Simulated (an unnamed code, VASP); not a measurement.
# Eu in VASP and in the unnamed code

The input INCAR:

```
ALGO     = Normal         # electronic algorithm
EDIFF    = 1E-6           # SCF threshold, eV
EDIFFG   = -0.005         # ionic threshold
ENCUT    = 600            # plane-wave cutoff, eV
GGA      = PE             # functional
IBRION   = 2              # ionic algorithm
ISIF     = 3              # what is computed and relaxed
ISMEAR   = -1             # smearing method
ISPIN    = 2              # spin polarisation
LASPH    = T              # aspherical terms in the spheres
LCHARG   = F              # write CHGCAR
LMAXMIX  = 6              # l up to which the mixer works
LORBIT   = 11             # projections on sites
LREAL    = F              # projectors in reciprocal space
LWAVE    = F              # write WAVECAR
MAGMOM   = 7              # initial moments
NELM     = 150            # most SCF steps
NSW      = 100            # ionic steps
PREC     = Accurate       # precision mode
SIGMA    = 0.05           # smearing width, eV
```

The input KPOINTS:

```
k-points
0
Gamma
  11 11 11
```

Contents of POSCAR:

```
Eu
1.0
    3.2195088072      0.0000000000      0.0000000000
    0.0000000000      3.2195088072      0.0000000000
    0.0000000000      0.0000000000      3.2195088072
Eu
1
Direct
    0.0000000000      0.0000000000      0.0000000000
```

Input for the unnamed code:

```yaml
crystal:
  lattice:
    - [3.2195088072, 0.0, 0.0]
    - [0.0, 3.2195088072, 0.0]
    - [0.0, 0.0, 3.2195088072]
  atoms:
    - { symbol: Eu, position: [0.0, 0.0, 0.0], spin: 7.0 }
magnetization:
  spin_polarized: true
kpoints:
  mp_grid: { grid: [11, 11, 11] }
scf:
  occupations: { method: fermi_dirac, width: 0.05 }
hamiltonian:
  xc: pbe
  pseudopotentials: { kind: paw }
output:
  forces: true
  stress: true
relax:
  f_tol: 0.005
  max_steps: 80
  cell: {}
```

Alike in both runs: task relaxation of cell and atoms; functional PBE; k mesh 11 × 11 × 11; occupations fermi-dirac, width 0.05 eV; collinear spin.

```csv
,VASP,unnamed code
version,VASP 6.6.1,unnamed code
potentials or method,"VASP PAW PBE potentials, release 64 (Eu)","PAW with the unnamed code's default frozen-core files, scalar-relativistic"
plane-wave cutoff (eV),600,420
valence electrons in the cell,17,17
```

|  | VASP | unnamed code | unnamed code less VASP |
| --- | --- | --- | --- |
| net moment per atom (μB) | 7.18 | 7.18 | +0.009 |
| size of the moment on the site where the two differ most (μB) | 6.69 | 6.98 | +0.292 |
| relaxed volume (Å³/atom) | 41.66 | 42.62 | +0.954 |
| relaxed cell length with the largest relative difference (Å) | 3.467 | 3.493 | +0.0263 |

Site moments also hang on the region over which each program counts them.

Spin-orbit coupling is off throughout. Noted on VASP's run: the volume moved by over 15 %.

Time and hardware:

- unnamed code: 23 s of wall time on 1 thread of an Arm Neoverse V2, started by `dft run input.yaml --threads 1 --pin off --max-ram 3072MiB --backend cpu --events-out ev --progress --plain --runs-dir out`.

Each run was timed once on a shared host, so it is rough. The unnamed code's time covers its whole relaxation, of 7 steps. The unnamed code was a development build. These times show the scale of the cost.
